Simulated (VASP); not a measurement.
Write the native input for VASP 6.6.1 that does the following.

* Task: single point
* Functional: PBEsol
* Potentials or basis: VASP PAW PBE potentials, release 64 (Sn_d, O)
* Cutoff: 520 eV
* k mesh: 12 × 12 × 10
* Occupations: gaussian, width 0.15 eV
* Spin: no spin polarisation
* Dipole correction: no
* Further INCAR settings: ALGO = Normal; EDIFF = 1e-06; NBANDS = 28

The structure of SnO lies in POSCAR:

```
SnO
1.0
    3.8253816088      0.0000000000      0.0000000000
    0.0000000000      3.8253816088      0.0000000000
    0.0000000000      0.0000000000      5.0743687040
Sn O
2 2
Direct
    0.0000000000      0.5000000000      0.2425296443
    0.5000000000      0.0000000000      0.7574703557
    0.0000000000      0.0000000000      0.0000000000
    0.5000000000      0.5000000000      0.0000000000
```

One way to write it, as run:

INCAR

```
SYSTEM = SnO
ALGO = Normal
EDIFF = 1E-6
ENCUT = 520
GGA = PS
ISIF = 2
ISMEAR = 0
LASPH = .True.
LCHARG = .False.
LREAL = .False.
LWAVE = .False.
NBANDS = 28
NELM = 80
PREC = Accurate
SIGMA = 0.15
```

KPOINTS

```
k-points
0
Gamma
  12 12 10
  0 0 0
```

Potentials or basis: VASP PAW PBE potentials, release 64 (Sn_d, O).

The run is started by

```sh
$ cat potpaw_PBE.64/Sn_d/POTCAR potpaw_PBE.64/O/POTCAR > POTCAR
$ mpirun -np 1 vasp_std > vasp.out
```

It gave:

```
Pressure               : -5.6 GPa
Largest force          : 1.233 eV/Å
Band gap on the k mesh : zero (bands 20 and 21 overlap by 0.07 eV)
```

Caveat: the cell stands under tension; semilocal functionals underestimate gaps, and a narrow one can read as zero; the PAW data sets were made with another functional, which shifts forces and pressure a little; spin-orbit coupling is left out, which moves the levels of the heavy elements.

It took 120 s on 1 thread of Intel(R) Xeon(R) 6975P-C (Granite Rapids) (shared host), peak memory 0.38 GiB.
